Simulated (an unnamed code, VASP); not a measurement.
## One calculation of Na3Al, two programs

```xyz
4
Lattice="0.0000 3.8330 3.8330 3.8330 0.0000 3.8330 3.8330 3.8330 0.0000" Properties=species:S:1:pos:R:3 pbc="T T T"
Na    1.9165    1.9165    1.9165
Na    5.7495    5.7495    5.7245
Na    3.8330    3.8330    3.8330
Al    0.0000    0.0000    0.0000
```

Alike in both runs: task single point; functional PBEsol; k mesh 5 × 5 × 5; occupations fermi-dirac, width 0.1 eV; no spin polarisation.

```csv
,VASP,unnamed code
version,VASP 6.6.1,unnamed code
potentials or method,"VASP PAW PBE potentials, release 64 (Na_pv, Al), cutoff 520 eV","plane waves, PAW"
valence electrons in the cell,24,30
```

|  | VASP | unnamed code | unnamed code less VASP |
| --- | --- | --- | --- |
| rms of the force components (eV/Å) | 0.012 | 0.012 | +0.0002 |

VASP's potentials were made for PBE, not for PBEsol. Atom by atom the forces differ by 0.000 eV/Å (rms over components). The functional is the same, so the differences come from potentials, cutoffs and numerics. VASP's potentials hold 24 valence electrons a cell and the unnamed code's 30, so a difference there can come from the potentials and not from the codes.
